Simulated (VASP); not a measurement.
Runs of VASP 6.6.1 on PtSe2. The structure is that of space group P-3m1 (No. 164), or close to it. The cells are those of the table. 

| cell | gap on the mesh (eV) | pressure (GPa) | largest force (eV/Å) |
| --- | --- | --- | --- |
| a = 3.612, b = 3.612, c = 5.214 Å, angles 90.0, 90.0, 120.0°, 3 atoms | none | 12.1 | 0.68 |
| a = 3.612, b = 3.612, c = 4.986 Å, angles 90.0, 90.0, 120.0°, 3 atoms | none | (a) | 1.46 |
| a = 3.612, b = 3.612, c = 5.062 Å, angles 90.0, 90.0, 120.0°, 3 atoms | none | 16.6 | 1.20 |
| a = 3.612, b = 3.612, c = 4.910 Å, angles 90.0, 90.0, 120.0°, 3 atoms | none | 21.6 | 1.74 |

Alike in all rows: task single point; level r2SCAN; potentials or basis VASP PAW PBE potentials, release 64 (Pt, Se); no spin polarisation; k mesh 12 × 12 × 10; cutoff (eV) 520; smearing gaussian 0.15 eV.

Fill in the values left out.

(a) 19.0.

Caveats: the PAW data sets were made with another functional, which shifts forces and pressure a little; spin-orbit coupling is left out, which moves the levels of the heavy elements; the stress differs along the axes, from 9 to 14 GPa (at least some runs); the stress differs along the axes, from 15 to 21 GPa (at least some runs); the stress differs along the axes, from 13 to 18 GPa (at least some runs); the stress differs along the axes, from 18 to 24 GPa (at least some runs).

A k mesh can miss the band edges, and the runs leave out spin-orbit coupling on Pt, Se.

A gap of «none» marks levels without a gap at the run's occupations.

Run times: 4 timed runs behind this (r2SCAN single point; inputs of 3 atoms) took 3.8 to 4.8 min of wall time each, on one MPI rank of Intel Xeon 6975P-C (Granite Rapids). Launch command: `mpirun -np 1 vasp_std > vasp.out`. The hosts were shared with other jobs, which can slow a run.
